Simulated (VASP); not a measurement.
Crystal: Sn3TeS2.

```xyz
6
Lattice="2.5604 -3.3572 0.0000 2.5604 3.3572 0.0000 0.0000 0.0000 10.9200" Properties=species:S:1:pos:R:3 pbc="T T T"
Sn    0.0000    0.0000    3.6374
Sn    0.0000    0.0000    7.2826
Sn    2.5604    0.0000    0.0000
Te    2.5604    0.0000    5.4600
S     0.0000    0.0000    0.0000
S     0.0000    0.0000    5.4600
```

The cell was generated, and may not be a known phase.

| Quantity | Value |
| --- | --- |
| Program | VASP 6.6.1 |
| Task | relaxation of cell and atoms |
| Functional | PBE |
| Potentials or basis | VASP PAW PBE potentials, release 64 (Sn_d, Te, S) |
| Cutoff | 500 eV |
| k mesh | 3 × 3 × 1 |
| Occupations | gaussian, width 0.15 eV |
| Spin | no spin polarisation |

At the start: pressure 30.8 GPa; volume 31.29 Å³/atom.

Problem. How do energy, volume and symmetry change on relaxing?

Solution. Over 36 steps the energy falls by 2053.4 meV/atom and the volume is 31.06 Å³/atom (-0.7 %); space group Cmmm (No. 65, to 0.1 Å) before and after.

The path:
```tsv
step	energy change (eV)	largest force (eV/Å)	pressure (GPa)	volume (Å³)
1	0.0000	22.9801	30.79	187.73
2	-6.5688	0.2945	-6.16	372.26
3	-7.2339	0.2545	-5.66	352.72
4	-7.6329	0.2161	-5.45	339.17
5	-10.0213	0.2250	-4.84	258.30
6	-10.8646	0.3159	-1.80	222.13
7	-11.0929	0.3978	-1.22	211.33
8	-11.4570	0.5565	2.31	180.05
9	-11.4467	0.6246	0.57	189.88
10	-11.4786	0.5895	1.38	184.82
11	-11.5176	0.4443	1.07	183.26
12	-11.5416	0.5005	1.09	183.90
13	-11.5873	0.4807	0.04	188.12
14	-11.5991	0.4596	-0.80	191.93
15	-11.6381	0.5197	-0.81	190.85
16	-11.7532	0.6716	-0.60	187.51
17	-11.8669	0.6182	0.80	180.51
18	-11.8693	0.7216	0.35	182.20
19	-11.8718	0.6851	0.54	181.45
20	-11.8870	0.6393	0.57	181.20
21	-11.9216	0.4963	0.68	180.45
22	-11.9308	0.1573	1.12	178.93
23	-11.9378	0.3163	0.89	179.57
24	-11.9790	0.3159	0.67	180.08
25	-12.0775	0.3524	0.08	181.57
26	-12.1694	0.4363	-0.76	184.38
27	-12.1736	0.4698	-0.89	184.94
28	-12.2138	0.4559	-0.50	183.61
29	-12.2404	0.4351	0.19	181.64
30	-12.2408	0.4318	0.31	181.33
31	-12.2600	0.3665	0.36	181.48
32	-12.2951	0.1090	0.59	181.95
33	-12.2973	0.0236	0.73	182.13
34	-12.3126	0.0670	0.19	184.82
35	-12.3135	0.0848	0.04	185.72
36	-12.3201	0.0103	-0.05	186.35
```

Final structure:
```
CELL_PARAMETERS angstrom
2.67607 -2.84980 0.00000
2.67607 2.84980 0.00000
0.00000 0.00000 12.21780
ATOMIC_POSITIONS crystal
Sn 0.00000 0.00000 0.21557
Sn 0.00000 0.00000 0.78443
Sn 0.50000 0.50000 0.00000
Te 0.50000 0.50000 0.50000
S 0.00000 0.00000 0.00000
S 0.00000 0.00000 0.50000
```

Caveat: the k points lie up to 0.54 Å⁻¹ apart in the final cell, too coarse for converged energies and pressures of a metal.

The PBE cell relaxation behind this (6 atoms in its input) took 20 min of wall time on one MPI rank of Intel Xeon 8481C. Launch command: `mpirun -np 1 vasp_std > vasp.out`. The host was shared with other jobs, which can slow a run.
